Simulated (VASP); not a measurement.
# Cs in VASP: single point with PBE

Aim: the single point of Cs with PBE.

Program: VASP 6.6.1. These are calculated values, not measurements. Logs are shortened: lines on timing, memory, paths and dates and some standing lists are left out, and cuts for length are marked.

**1. The cell of the first run**

The cell holds a sublattice, 3 atoms: a = 7.455 Å, b = 7.455 Å, c = 7.455 Å, α = 109.47°, β = 109.47°, γ = 109.47°.

**2. Single point, PBE**

File INCAR:

```
SYSTEM = Cs
PREC = Accurate ; ENCUT = 400
EDIFF = 1E-6 ; ISMEAR = 0
SIGMA = 0.1 ; LREAL = .False.
LASPH = .True. ; NELM = 120
ALGO = Normal ; ISIF = 2
LWAVE = .False. ; LCHARG = .False.
GGA = PE ; NBANDS = 20
GGA_COMPAT = .False.
```

File KPOINTS:

```
regular mesh
0
Gamma
  4 4 4
  0 0 0
```

File POSCAR:

```
Cs
1.0
   -4.3038750800      4.3038750800      4.3038750800
    4.3038750800     -4.3038750800      4.3038750800
    4.3038750800      4.3038750800     -4.3038750800
Cs
3
Direct
    0.5000000000      0.5000000000      0.0000000000
    0.0000000000      0.5000000000      0.5000000000
    0.5000000000      0.0000000000      0.5000000000
```

Potentials or basis: VASP PAW PBE potentials, release 64 (Cs_sv).

Run with:

```console
$ cat potpaw_PBE.64/Cs_sv/POTCAR > POTCAR
$ mpirun -np 1 vasp_std > vasp.out
```

OUTCAR:

```text
SYSTEM = Cs
   PREC = Accurate
   ENCUT = 400
   EDIFF = 1E-6
   ISMEAR = 0
   LREAL = .False.
   LASPH = .True.
   NELM = 120
   ISIF = 2
   GGA = PE

 ion  position               nearest neighbor table
   1  0.500  0.500  0.000-
   2  0.000  0.500  0.500-
   3  0.500  0.000  0.500-

  LATTYP: Found a body centered cubic cell.
 ALAT       =     8.6077501600

  Lattice vectors:

 A1 = (  -4.3038750800,   4.3038750800,   4.3038750800)
 A2 = (   4.3038750800,  -4.3038750800,   4.3038750800)
 A3 = (   4.3038750800,   4.3038750800,  -4.3038750800)

Analysis of symmetry for initial positions (statically):
=====================================================================
 Subroutine PRICEL returns:
 Original cell was already a primitive cell.

 Routine SETGRP: Setting up the symmetry group for a
 body centered cubic supercell.

 Subroutine GETGRP returns: Found 48 space group operations
 (whereof 48 operations were pure point group operations)
 out of a pool of 48 trial point group operations.

The static configuration has the point symmetry O_h .

Analysis of symmetry for dynamics (positions and initial velocities):
=====================================================================
 Subroutine PRICEL returns:
 Original cell was already a primitive cell.

 Routine SETGRP: Setting up the symmetry group for a
 body centered cubic supercell.

 Subroutine GETGRP returns: Found 48 space group operations
 (whereof 48 operations were pure point group operations)
 out of a pool of 48 trial point group operations.

The dynamic configuration has the point symmetry O_h .

 Subroutine INISYM returns: Found 48 space group operations
 (whereof 48 operations are pure point group operations),
 and found     1 'primitive' translations

----------------------------------------------------------------------------------------

                                     Primitive cell

  volume of cell :     318.8886

  direct lattice vectors                    reciprocal lattice vectors
    -4.303875080  4.303875080  4.303875080     0.000000000  0.116174376  0.116174376
     4.303875080 -4.303875080  4.303875080     0.116174376  0.000000000  0.116174376
     4.303875080  4.303875080 -4.303875080     0.116174376  0.116174376  0.000000000

  length of vectors
     7.454530308  7.454530308  7.454530308     0.164295378  0.164295378  0.164295378

  position of ions in fractional coordinates (direct lattice)
     0.500000000  0.500000000  0.000000000
     0.000000000  0.500000000  0.500000000
     0.500000000  0.000000000  0.500000000

  ion indices of the primitive-cell ions
   primitive index   ion index
                 1           1
                 2           2
                 3           3

----------------------------------------------------------------------------------------

 KPOINTS: regular mesh

Automatic generation of k-mesh.
 Grid dimensions read from file:
 generate k-points for:    4    4    4

 Generating k-lattice:

  Cartesian coordinates                     Fractional coordinates (reciprocal lattice)
     0.000000000  0.029043594  0.029043594     0.250000000  0.000000000  0.000000000
     0.029043594  0.000000000  0.029043594     0.000000000  0.250000000  0.000000000
     0.029043594  0.029043594  0.000000000     0.000000000  0.000000000  0.250000000

  Length of vectors
     0.041073844  0.041073844  0.041073844

  Shift w.r.t. Gamma in fractional coordinates (k-lattice)
     0.000000000  0.000000000  0.000000000

 Subroutine IBZKPT returns following result:
 ===========================================

 Found      8 irreducible k-points:

 Following reciprocal coordinates:
            Coordinates               Weight
  0.000000  0.000000  0.000000      1.000000
  0.250000  0.000000  0.000000     12.000000
  0.500000  0.000000  0.000000      6.000000
  0.250000  0.250000  0.000000     24.000000
  0.250000  0.250000  0.250000      2.000000
 -0.250000  0.250000  0.250000      6.000000
  0.500000  0.500000  0.250000     12.000000
  0.500000  0.500000  0.500000      1.000000
   k-points           NKPTS =      8   k-points in BZ     NKDIM =      8   number of bands    NBANDS=     20
   number of dos      NEDOS =    301   number of ions     NIONS =      3
   total plane-waves  NPLWV = 125000
   dimension x,y,z NGX =    50 NGY =   50 NGZ =   50
   dimension x,y,z NGXF=   100 NGYF=  100 NGZF=  100
   ions per type =               3
   NGX,Y,Z   is equivalent  to a cutoff of  11.15, 11.15, 11.15 a.u.
   NGXF,Y,Z  is equivalent  to a cutoff of  22.30, 22.30, 22.30 a.u.
 SYSTEM =  Cs
   PREC   = accura    normal or accurate (medium, high low for compatibility)
   ISTART =      0    job   : 0-new  1-cont  2-samecut
   ICHARG =      2    charge: 1-file 2-atom 10-const
   ISPIN  =      1    spin polarized calculation?
   LNONCOLLINEAR =      F non collinear calculations
   LSORBIT =      F    spin-orbit coupling
   LASPH  =      T    aspherical Exc in radial PAW
   ENCUT  =  400.0 eV  29.40 Ry    5.42 a.u.  12.16 12.16 12.16*2*pi/ulx,y,z
   NELM   =    120;   NELMIN=  2; NELMDL= -5     # of ELM steps
   EDIFF  = 0.1E-05   stopping-criterion for ELM
   LREAL  =      F    real-space projection
[... 7 lines left out ...]
   TEBEG  =    0.0;   TEEND  =   0.0 temperature during run
   PSTRESS=    0.0 pullay stress
   NELECT =      27.0000    total number of electrons
   NUPDOWN=      -1.0000    fix difference up-down
   EMIN   =  10.00;   EMAX   =-10.00  energy-range for DOS
   EFERMI =   0.00;   METHOD = LEGACY
   ISMEAR =     0;   SIGMA  =   0.10  broadening in eV -4-tet -1-fermi 0-gaus
   EFERMI_NEDOS =   21; number of points for ismear=-14 and -15
   IALGO  =     38    algorithm
   IMIX   =      4    mixing-type and parameters
     AMIX     =   0.40;   BMIX     =  1.00
     AMIX_MAG =   1.60;   BMIX_MAG =  1.00
  volume/ion in A,a.u.               =     106.30       717.32
  Fermi-wavevector in a.u.,A,eV,Ry     =   0.718869  1.358465  7.031119  0.516773
  Thomas-Fermi vector in A             =   1.807918
   LORBIT       =      0    0 simple, 1 ext, 2 COOP (PROOUT), +10 PAW based schemes
   GGA     = PE    functional components
   LHFCALC =     F    Hartree Fock is set to
   AEXX    =    0.0000 exact exchange contribution
   IVDW    =     0    specifies the selected vdW correction
   LEPSILON=     F    determine dielectric tensor
   LRPA    =     F    only Hartree local field effects (RPA)
 non-spin polarized calculation
 Gauss-broadening in eV      SIGMA  =   0.10
  energy-cutoff  :      400.00
  volume of cell :      318.89
 maximum number of plane-waves:      5858
 NGX is ok and might be reduce to    50
   NGX = 25   NGY = 25   NGZ = 25

 number of electron      27.0000003 magnetization

 Free energy of the ion-electron system (eV)
  ---------------------------------------------------
  ext. energy  EPLUGINS =         0.00000000
  ---------------------------------------------------
  free energy    TOTEN  =        -1.79257063 eV

  energy without entropy =       -1.76157851  energy(sigma->0) =       -1.77707457

 E-fermi :   0.8006     XC(G=0):  -5.5694

 val. band max:        0.7748764942   @ k =   0.2500   0.2500   0.2500
 cond. band min:       0.8676766151   @ k =   0.2500   0.2500   0.0000
 fundamental gap:      0.0928001209
 Fermi energy:         0.8005626223

 k-point     1 :       0.0000    0.0000    0.0000
  band No.  band energies     occupation
      1     -23.4400      2.00000
      2     -23.3754      2.00000
      3     -23.3754      2.00000
      4     -10.5405      2.00000
      5     -10.5405      2.00000
      6     -10.5405      2.00000
[... 12 lines left out ...]
     19       2.1214      0.00000
     20       3.6539      0.00000

 k-point     2 :       0.2500    0.0000    0.0000
  band No.  band energies     occupation
      1     -23.4317      2.00000
      2     -23.3837      2.00000
      3     -23.3756      2.00000
      4     -10.5422      2.00000
      5     -10.4665      2.00000
      6     -10.4610      2.00000
[... 12 lines left out ...]
     19       2.1647      0.00000
     20       2.7163      0.00000

 k-point     3 :       0.5000    0.0000    0.0000
  band No.  band energies     occupation
      1     -23.4182      2.00000
      2     -23.3971      2.00000
      3     -23.3758      2.00000
      4     -10.5438      2.00000
      5     -10.2903      2.00000
      6     -10.2699      2.00000
[... 12 lines left out ...]
     19       2.2901      0.00000
     20       2.3716      0.00000

 k-point     4 :       0.2500    0.2500    0.0000
  band No.  band energies     occupation
      1     -23.4183      2.00000
      2     -23.3969      2.00000
      3     -23.3760      2.00000
      4     -10.4695      2.00000
      5     -10.4648      2.00000
      6     -10.2804      2.00000
[... 12 lines left out ...]
     19       2.4281      0.00000
     20       2.5533      0.00000

 k-point     5 :       0.2500    0.2500    0.2500
  band No.  band energies     occupation
      1     -23.3972      2.00000
      2     -23.3972      2.00000
      3     -23.3972      2.00000
      4     -10.2789      2.00000
      5     -10.2789      2.00000
      6     -10.2789      2.00000
[... 12 lines left out ...]
     19       2.7478      0.00000
     20       2.9398      0.00000

 k-point     6 :      -0.2500    0.2500    0.2500
  band No.  band energies     occupation
      1     -23.4271      2.00000
      2     -23.3967      2.00000
      3     -23.3672      2.00000
      4     -10.5462      2.00000
      5     -10.5462      2.00000
      6     -10.2903      2.00000
[... 12 lines left out ...]
     19       2.3229      0.00000
     20       2.6652      0.00000

 k-point     7 :       0.5000    0.5000    0.2500
  band No.  band energies     occupation
      1     -23.4180      2.00000
      2     -23.4098      2.00000
      3     -23.3631      2.00000
      4     -10.5502      2.00000
      5     -10.4779      2.00000
      6     -10.4733      2.00000
[... 12 lines left out ...]
     19       1.9108      0.00000
     20       2.0648      0.00000

 k-point     8 :       0.5000    0.5000    0.5000
  band No.  band energies     occupation
      1     -23.4178      2.00000
      2     -23.4178      2.00000
      3     -23.3552      2.00000
      4     -10.5565      2.00000
      5     -10.5565      2.00000
      6     -10.5565      2.00000
[... 12 lines left out ...]
     19       1.8814      0.00000
     20       1.8814      0.00000

------------------------ aborting loop because EDIFF is reached ----------------------------------------

  FORCE on cell =-STRESS in cart. coord.  units (eV):
  Direction    XX          YY          ZZ          XY          YZ          ZX
  --------------------------------------------------------------------------------------
  -------------------------------------------------------------------------------------
  Total        1.4907195      1.4907195      1.4907195     -0.0000000     -0.0000000     -0.0000000
  in kB        7.4897542      7.4897542      7.4897542     -0.0000000     -0.0000000     -0.0000000
  external PRESSURE =       7.4897542 kB  Pullay stress =       0.0000000 kB

 VOLUME and BASIS-vectors are now :
 -----------------------------------------------------------------------------
  energy-cutoff  :      400.00
  volume of cell :      318.89
      direct lattice vectors                 reciprocal lattice vectors
    -4.303875080  4.303875080  4.303875080     0.000000000  0.116174376  0.116174376
     4.303875080 -4.303875080  4.303875080     0.116174376  0.000000000  0.116174376
     4.303875080  4.303875080 -4.303875080     0.116174376  0.116174376  0.000000000

 POSITION                                       TOTAL-FORCE (eV/Angst)
 -----------------------------------------------------------------------------------
      0.00000      0.00000      4.30388         0.000000      0.000000      0.000000
      4.30388      0.00000      0.00000        -0.000000      0.000000      0.000000
      0.00000      4.30388      0.00000        -0.000000     -0.000000     -0.000000
 -----------------------------------------------------------------------------------
    total drift:                                0.000000      0.000000     -0.000000

  FREE ENERGIE OF THE ION-ELECTRON SYSTEM (eV)
  ---------------------------------------------------
  free  energy   TOTEN  =        -1.7925706295 eV

  energy  without entropy=       -1.7615785141  energy(sigma->0) =       -1.77707457
```

Run time: 28 s. Hardware: 1 thread of AMD EPYC 7R43 (Zen 3), shared host; peak memory 0.28 GiB.

Results:

- Free energy: -1.7926 eV
- Pressure: 0.7 GPa
- Band gap on the k mesh: zero (an odd number of electrons rules out a gap without spin polarisation)

Levels at points of the mesh, in eV from the Fermi level:
| k point | band 11 | band 12 | band 13 | band 14 | band 15 | band 16 |
| --- | --- | --- | --- | --- | --- | --- |
| (0.00, 0.00, 0.00) | -10.76 | -10.76 | -1.85 | 0.12 | 0.12 | 0.12 |
| (0.50, 0.00, 0.00) | -10.93 | -10.77 | -0.76 | -0.40 | 0.28 | 0.94 |
| (0.50, 0.50, 0.50) | -10.77 | -10.77 | -0.09 | -0.09 | 0.14 | 0.76 |

Caveat: spin-orbit coupling is left out, which moves the levels of the heavy elements.
